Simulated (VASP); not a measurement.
# AlFe (P4/mmm) in VASP: notebook

Runs on AlFe. Level: PBEsol. Tasks: single point.

All numbers are computed with VASP 6.6.1; they aren't measurements. Logs are shortened: lines on timing, memory, paths and dates and some standing lists are left out, and cuts for length are marked.

### Step 1. The cell of the first run

It takes space group P4/mmm (No. 123, tetragonal). Conventional cell: a = 2.725 Å, b = 2.725 Å, c = 3.598 Å, α = 90.00°, β = 90.00°, γ = 90.00°. Within 3.6 Å of Al (site symmetry 4/mmm) lie 8 Fe at 2.64 Å and 6 Al at 2.72 to 3.60 Å. Fe (site symmetry 4/mmm) has 8 Al at 2.64 Å and 6 Fe at 2.72 to 3.60 Å within 3.6 Å.

### Step 2. Single point, PBEsol, collinear spin, ferromagnetic start (13.36 Å³/atom)

INCAR

```
SYSTEM = AlFe
ALGO = Normal ; EDIFF = 1E-6
ENCUT = 520 ; GGA = PS
ISIF = 2 ; ISMEAR = 0
ISPIN = 2 ; LASPH = .TRUE.
LCHARG = .TRUE. ; LELF = .TRUE.
LMAXMIX = 4 ; LORBIT = 11
LREAL = .FALSE. ; LVHAR = .TRUE.
LWAVE = .FALSE. ; MAGMOM = 0 0.75
NBANDS = 16 ; NELM = 150
PREC = Accurate ; SIGMA = 0.15
```

KPOINTS

```
k-points
0
G
  18 18 18
  0 0 0
```

POSCAR

```
AlFe
1.0
    2.7245873929      0.0000000000      0.0000000000
    0.0000000000      2.7245873929      0.0000000000
    0.0000000000      0.0000000000      3.5983625698
Al Fe
1 1
Direct
    0.0000000000      0.0000000000      0.0000000000
    0.5000000000      0.5000000000      0.5000000000
```

Potentials or basis: VASP PAW PBE potentials, release 64 (Al, Fe).

Started as:

```console
cat potpaw_PBE.64/Al/POTCAR potpaw_PBE.64/Fe/POTCAR > POTCAR
mpirun -np 1 vasp_std > vasp.out
```

OUTCAR:

```text
SYSTEM = AlFe
   EDIFF = 1E-6
   ENCUT = 520
   GGA = PS
   ISIF = 2
   ISMEAR = 0
   ISPIN = 2
   LASPH = .TRUE.
   LORBIT = 11
   LREAL = .FALSE.
   NELM = 150
   PREC = Accurate

 ion  position               nearest neighbor table
   1  0.000  0.000  0.000-   2 2.64   2 2.64   2 2.64   2 2.64   2 2.64   2 2.64   2 2.64   2 2.64

   2  0.500  0.500  0.500-   1 2.64   1 2.64   1 2.64   1 2.64   1 2.64   1 2.64   1 2.64   1 2.64

  LATTYP: Found a simple tetragonal cell.
 ALAT       =     2.7245873929
 C/A-ratio  =     1.3207000000

  Lattice vectors:

 A1 = (   2.7245873929,   0.0000000000,   0.0000000000)
 A2 = (   0.0000000000,   2.7245873929,   0.0000000000)
 A3 = (   0.0000000000,   0.0000000000,   3.5983625698)

Analysis of symmetry for initial positions (statically):
=====================================================================
 Subroutine PRICEL returns:
 Original cell was already a primitive cell.

 Routine SETGRP: Setting up the symmetry group for a
 simple tetragonal supercell.

 Subroutine GETGRP returns: Found 16 space group operations
 (whereof 16 operations were pure point group operations)
 out of a pool of 16 trial point group operations.

The static configuration has the point symmetry D_4h.

Analysis of symmetry for dynamics (positions and initial velocities):
=====================================================================
 Subroutine PRICEL returns:
 Original cell was already a primitive cell.

 Routine SETGRP: Setting up the symmetry group for a
 simple tetragonal supercell.

 Subroutine GETGRP returns: Found 16 space group operations
 (whereof 16 operations were pure point group operations)
 out of a pool of 16 trial point group operations.

The dynamic configuration has the point symmetry D_4h.

Analysis of structural, dynamic, and magnetic symmetry:
=====================================================================
 Subroutine PRICEL returns:
 Original cell was already a primitive cell.

 Routine SETGRP: Setting up the symmetry group for a
 simple tetragonal supercell.

 Subroutine GETGRP returns: Found 16 space group operations
 (whereof 16 operations were pure point group operations)
 out of a pool of 16 trial point group operations.

The overall configuration has the point symmetry D_4h.

 Subroutine INISYM returns: Found 16 space group operations
 (whereof 16 operations are pure point group operations),
 and found     1 'primitive' translations

[... 111 lines left out ...]
   IALGO  =     38    algorithm
   IMIX   =      4    mixing-type and parameters
     AMIX     =   0.40;   BMIX     =  1.00
     AMIX_MAG =   1.60;   BMIX_MAG =  1.00
  volume/ion in A,a.u.               =      13.36        90.13
  Fermi-wavevector in a.u.,A,eV,Ry     =   1.217971  2.301631 20.183606  1.483453
  Thomas-Fermi vector in A             =   2.353273
   LORBIT       =     11    0 simple, 1 ext, 2 COOP (PROOUT), +10 PAW based schemes
   GGA     = PS    functional components
   LHFCALC =     F    Hartree Fock is set to
   AEXX    =    0.0000 exact exchange contribution
   IVDW    =     0    specifies the selected vdW correction
   LEPSILON=     F    determine dielectric tensor
   LRPA    =     F    only Hartree local field effects (RPA)
 spin polarized calculation
 Gauss-broadening in eV      SIGMA  =   0.15
  energy-cutoff  :      520.00
  volume of cell :       26.71
 maximum number of plane-waves:       736
   NGX = 11   NGY = 11   NGZ = 13

 number of electron      10.9999986 magnetization       1.6845184

 Free energy of the ion-electron system (eV)
  ---------------------------------------------------
  ext. energy  EPLUGINS =         0.00000000
  ---------------------------------------------------
  free energy    TOTEN  =       -13.45569753 eV

  energy without entropy =      -13.42972925  energy(sigma->0) =      -13.44271339

 E-fermi :   7.2586     XC(G=0): -11.7043

 val. band max:        7.2562884672   @ k =   0.4444   0.2778   0.1667
 cond. band min:       7.2599563329   @ k =   0.2222   0.0556   0.3333
 fundamental gap:      0.0036678657
 Fermi energy:         7.2586376434

 spin component 1

 k-point     1 :       0.0000    0.0000    0.0000
  band No.  band energies     occupation
      1      -3.0834      1.00000
      2       3.8004      1.00000
      3       4.2552      1.00000
      4       5.9100      1.00000
      5       5.9100      1.00000
      6       5.9748      1.00000
[... 435 lines left out ...]
      5       5.3709      1.00000
      6       5.8223      1.00000
[... 8 lines left out ...]
     15      24.5346      0.00000
     16      28.1058      0.00000

 [... further k-points ...]

 spin component 2

 k-point     1 :       0.0000    0.0000    0.0000
  band No.  band energies     occupation
      1      -3.0624      1.00000
      2       4.9392      1.00000
      3       5.2736      1.00000
      4       7.5096      0.00899
      5       7.5096      0.00898
      6       7.5275      0.00562
[... 435 lines left out ...]
      5       7.3774      0.13149
      6       7.5177      0.00730
[... 8 lines left out ...]
     15      24.5701      0.00000
     16      28.2368      0.00000

 [... further k-points ...]
[... 5 lines left out ...]
  --------------------------------------------------------------------------------------
  -------------------------------------------------------------------------------------
  Total       -2.1020209     -2.1020209     -2.3412992     -0.0000000      0.0000000      0.0000000
  in kB     -126.0785515   -126.0785515   -140.4303848     -0.0000000      0.0000000      0.0000000
  external PRESSURE =    -130.8624960 kB  Pullay stress =       0.0000000 kB

 VOLUME and BASIS-vectors are now :
 -----------------------------------------------------------------------------
  energy-cutoff  :      520.00
  volume of cell :       26.71
      direct lattice vectors                 reciprocal lattice vectors
     2.724587393  0.000000000  0.000000000     0.367028051  0.000000000  0.000000000
     0.000000000  2.724587393  0.000000000     0.000000000  0.367028051  0.000000000
     0.000000000  0.000000000  3.598362570     0.000000000  0.000000000  0.277904180

 POSITION                                       TOTAL-FORCE (eV/Angst)
 -----------------------------------------------------------------------------------
      0.00000      0.00000      0.00000         0.000000      0.000000      0.000000
      1.36229      1.36229      1.79918         0.000000      0.000000      0.000000
 -----------------------------------------------------------------------------------
    total drift:                               -0.000000      0.000000      0.000000

  FREE ENERGIE OF THE ION-ELECTRON SYSTEM (eV)
  ---------------------------------------------------
  free  energy   TOTEN  =       -13.4556975301 eV

  energy  without entropy=      -13.4297292538  energy(sigma->0) =      -13.44271339

 total charge

# of ion       s       p       d       tot
------------------------------------------
    1        0.392   0.401   0.000   0.793
    2        0.416   0.446   6.306   7.168
--------------------------------------------------
tot          0.808   0.848   6.306   7.962

 magnetization (x)

# of ion       s       p       d       tot
------------------------------------------
    1       -0.013  -0.029   0.000  -0.042
    2        0.008   0.012   1.755   1.775
--------------------------------------------------
tot         -0.005  -0.018   1.755   1.732
```

It took 17 min on 1 thread of Intel Xeon 8259CL, shared host; peak memory 0.4 GiB.

What came out:

- Free energy: -13.4557 eV
- Pressure: -13.1 GPa
- Net moment: 1.68 μB per cell
- Site moments: Al -0.04; Fe +1.77 μB
- Valence electrons inside the program's atomic spheres: Al 0.79; Fe 7.17

Stress tensor (GPa, compression positive):
```
-12.61   0.00   0.00
  0.00 -12.61   0.00
  0.00   0.00 -14.04
```

Caveat: the cell stands under tension; the PAW data sets were made with another functional, which shifts forces and pressure a little.

### Step 3. Single point, PBEsol, collinear spin, ferromagnetic start (11.51 Å³/atom)

This run uses another cell than the first one, of 11.51 Å³/atom.

INCAR

```
PREC = Accurate
ENCUT = 520
EDIFF = 1E-7
ISMEAR = 0
SIGMA = 0.15
LREAL = F
LASPH = T
NELM = 150
ALGO = Fast
ISIF = 2
LWAVE = F
LCHARG = F
ISPIN = 2
MAGMOM = 0 0.75
LORBIT = 11
LMAXMIX = 4
GGA = PS
NBANDS = 16
```

KPOINTS

```
regular mesh
0
Gamma
  18 18 18
```

POSCAR

```
AlFe
1.0
    3.0264674871      0.0000000000      0.0000000000
    0.0000000000      3.0264674871      0.0000000000
    0.0000000000      0.0000000000      2.5140865416
Al Fe
1 1
Direct
    0.0000000000      0.0000000000      0.0000000000
    0.5000000000      0.5000000000      0.5000000000
```

Potentials or basis: VASP PAW PBE potentials, release 64 (Al, Fe).

Started as:

```console
cat potpaw_PBE.64/Al/POTCAR potpaw_PBE.64/Fe/POTCAR > POTCAR
mpirun -np 1 vasp_std > vasp.out
```

OUTCAR:

```text
PREC = Accurate
   ENCUT = 520
   EDIFF = 1E-7
   ISMEAR = 0
   LREAL = F
   LASPH = T
   NELM = 150
   ISIF = 2
   ISPIN = 2
   LORBIT = 11
   GGA = PS

 ion  position               nearest neighbor table
   1  0.000  0.000  0.000-   2 2.48   2 2.48   2 2.48   2 2.48   2 2.48   2 2.48   2 2.48   2 2.48

   2  0.500  0.500  0.500-   1 2.48   1 2.48   1 2.48   1 2.48   1 2.48   1 2.48   1 2.48   1 2.48

  LATTYP: Found a simple tetragonal cell.
 ALAT       =     3.0264674871
 C/A-ratio  =     0.8307000000

  Lattice vectors:
[... 1130 lines left out ...]
  external PRESSURE =      63.8208872 kB  Pullay stress =       0.0000000 kB

 VOLUME and BASIS-vectors are now :
 -----------------------------------------------------------------------------
  energy-cutoff  :      520.00
  volume of cell :       23.03
      direct lattice vectors                 reciprocal lattice vectors
     3.026467487  0.000000000  0.000000000     0.330418220  0.000000000  0.000000000
     0.000000000  3.026467487  0.000000000     0.000000000  0.330418220  0.000000000
     0.000000000  0.000000000  2.514086542     0.000000000  0.000000000  0.397758782

 POSITION                                       TOTAL-FORCE (eV/Angst)
 -----------------------------------------------------------------------------------
      0.00000      0.00000      0.00000         0.000000      0.000000      0.000000
      1.51323      1.51323      1.25704         0.000000      0.000000      0.000000
 -----------------------------------------------------------------------------------
    total drift:                                0.000000     -0.000000     -0.000000

  FREE ENERGIE OF THE ION-ELECTRON SYSTEM (eV)
  ---------------------------------------------------
  free  energy   TOTEN  =       -13.5054866559 eV

  energy  without entropy=      -13.4844036748  energy(sigma->0) =      -13.49494517

 total charge

# of ion       s       p       d       tot
------------------------------------------
    1        0.410   0.460   0.000   0.869
    2        0.462   0.543   6.495   7.500
--------------------------------------------------
tot          0.871   1.002   6.495   8.369

 magnetization (x)

# of ion       s       p       d       tot
------------------------------------------
    1       -0.010  -0.021   0.000  -0.031
    2        0.004   0.002   1.116   1.122
--------------------------------------------------
tot         -0.006  -0.019   1.116   1.091
```

Run time: 3 min. Hardware: 1 thread of AMD EPYC 9R45 (Zen 5), shared host; peak memory 0.37 GiB.

What came out:

```
Free energy                                           : -13.5055 eV
Pressure                                              : 6.4 GPa
Net moment                                            : 1.06 μB per cell
Site moments                                          : Al -0.03; Fe +1.12 μB
Valence electrons inside the program's atomic spheres : Al 0.87; Fe 7.50
```

Levels at points of the mesh, in eV from the Fermi level:
Spin up:
| k point | band 3 | band 4 | band 5 | band 6 | band 7 | band 8 | band 9 | band 10 |
| --- | --- | --- | --- | --- | --- | --- | --- | --- |
| (0.00, 0.00, 0.00) | -3.05 | -1.02 | -0.55 | -0.55 | 4.11 | 4.11 | 8.41 | 8.54 |
| (0.50, 0.00, 0.00) | -2.67 | -2.05 | -0.96 | -0.48 | -0.16 | 7.76 | 8.73 | 9.79 |
| (0.50, 0.50, 0.00) | -3.24 | -3.24 | -0.89 | -0.89 | -0.47 | 1.68 | 2.94 | 16.84 |
| (0.00, 0.00, 0.50) | -2.35 | -2.35 | -2.15 | -0.67 | 1.70 | 8.73 | 9.47 | 9.47 |
| (0.50, 0.00, 0.50) | -2.40 | -2.16 | -1.45 | -1.30 | 0.00 | 3.97 | 4.35 | 11.74 |
| (0.50, 0.50, 0.50) | -3.80 | -0.32 | 0.37 | 2.67 | 2.67 | 3.29 | 4.51 | 4.56 |
Spin down:
```
           k point  band 1  band 2  band 3  band 4  band 5  band 6  band 7  band 8  band 9  band 10
(0.00, 0.00, 0.00)  -10.88   -2.49   -2.44   -0.27    0.84    0.84    4.13    4.13    8.66     8.80
(0.50, 0.00, 0.00)   -7.31   -6.54   -1.95   -1.45    0.35    0.89    0.91    7.68    8.88     9.94
(0.50, 0.50, 0.00)   -5.87   -3.23   -3.23   -2.89    0.44    0.44    0.72    2.21    3.52    16.70
(0.00, 0.00, 0.50)   -5.81   -4.98   -1.23   -1.23   -1.17    0.11    2.50    8.62    9.50     9.50
(0.50, 0.00, 0.50)   -4.54   -2.44   -2.19   -1.26   -0.99   -0.76    1.01    4.57    5.14    11.65
(0.50, 0.50, 0.50)   -3.48   -3.42   -3.42    0.88    1.24    2.74    2.74    3.45    4.41     4.96
```

Caveat: the stress differs along the axes, from -3 to 26 GPa; the PAW data sets were made with another functional, which shifts forces and pressure a little.

### Step 4. Single point, PBEsol, collinear spin, ferromagnetic start (11.51 Å³/atom)

This run uses another cell than the first one, of 11.51 Å³/atom.

INCAR

```
SYSTEM = AlFe
PREC = Accurate ; ENCUT = 520
EDIFF = 1E-6 ; ISMEAR = 0
SIGMA = 0.15 ; LREAL = .False.
LASPH = .True. ; NELM = 150
ALGO = Fast ; ISIF = 2
LWAVE = .False. ; LCHARG = .True.
ISPIN = 2 ; MAGMOM = 0 0.75
LORBIT = 11 ; LMAXMIX = 4
GGA = PS ; LELF = .True.
LVHAR = .True. ; NBANDS = 16
```

KPOINTS

```
Automatic mesh
0
Gamma
  18 18 18
  0 0 0
```

POSCAR

```
AlFe
1.0
    2.6745126889      0.0000000000      0.0000000000
    0.0000000000      2.6745126889      0.0000000000
    0.0000000000      0.0000000000      3.2193109237
Al Fe
1 1
Direct
    0.0000000000      0.0000000000      0.0000000000
    0.5000000000      0.5000000000      0.5000000000
```

Started as:

```console
cat potpaw_PBE.64/Al/POTCAR potpaw_PBE.64/Fe/POTCAR > POTCAR
mpirun -np 1 vasp_std > vasp.out
```

It took 2.5 min on 1 thread of AMD EPYC 9R45 (Zen 5), shared host; peak memory 0.36 GiB.

It converged, with:

| Quantity | Value |
| --- | --- |
| Free energy | -13.6098 eV |
| Pressure | 5.8 GPa |
| Net moment | 1.19 μB per cell |
| Site moments | Al -0.03; Fe +1.25 μB |
| Valence electrons inside the program's atomic spheres | Al 0.86; Fe 7.48 |

Stress tensor (GPa, compression positive):
```
8.26 0.00 0.00
0.00 8.26 0.00
0.00 0.00 0.82
```

Levels at points of the mesh, in eV from the Fermi level:
Spin up:
```tsv
k point	band 4	band 5	band 6	band 7	band 8	band 9
(0.00, 0.00, 0.00)	-0.83	-0.83	-0.70	2.27	7.48	8.59
(0.50, 0.00, 0.00)	-2.47	-1.66	-0.63	1.01	7.50	7.77
(0.50, 0.50, 0.00)	-2.09	-1.53	-1.53	0.40	3.99	4.78
(0.00, 0.00, 0.50)	-1.26	-1.26	-0.83	-0.67	8.82	12.74
(0.50, 0.00, 0.50)	-2.31	-1.61	-1.01	-0.61	2.79	3.31
(0.50, 0.50, 0.50)	-0.49	0.41	2.40	3.03	3.03	4.49
```
Spin down:
```csv
k point,band 3,band 4,band 5,band 6,band 7,band 8
"(0.00, 0.00, 0.00)",-2.33,0.23,0.23,1.04,2.33,7.98
"(0.50, 0.00, 0.00)",-1.82,-1.51,-0.09,0.45,2.02,7.63
"(0.50, 0.50, 0.00)",-1.52,-1.52,-1.19,-1.19,1.33,4.75
"(0.00, 0.00, 0.50)",-1.97,-0.28,-0.28,0.40,1.08,8.69
"(0.50, 0.00, 0.50)",-2.62,-2.23,-0.02,0.01,0.66,3.42
"(0.50, 0.50, 0.50)",-3.39,0.85,1.34,2.46,3.19,3.19
```

Caveat: the stress differs along the axes, from 1 to 8 GPa; the PAW data sets were made with another functional, which shifts forces and pressure a little.

### Step 5. Overview

```tsv
cell	gap on the mesh (eV)	pressure (GPa)	moment (μB)
a = 2.725, b = 2.725, c = 3.598 Å, 2 atoms	none	-13.1	1.68
a = 3.026, b = 3.026, c = 2.514 Å, 2 atoms	none	6.4	1.06
a = 2.675, b = 2.675, c = 3.219 Å, 2 atoms	none	5.8	1.19
```

Alike in all rows: task single point; level PBEsol; potentials or basis VASP PAW PBE potentials, release 64 (Al, Fe); spin collinear, ferromagnetic start; k mesh 18 × 18 × 18; cutoff (eV) 520; smearing gaussian 0.15 eV.

Caveats: the PAW data sets were made with another functional, which shifts forces and pressure a little; the cell stands under tension (at least some runs); the stress differs along the axes, from -3 to 26 GPa (at least some runs); the stress differs along the axes, from 1 to 8 GPa (at least some runs).

Total energies depend on the potentials used, so only differences within one code and one set of settings carry meaning.
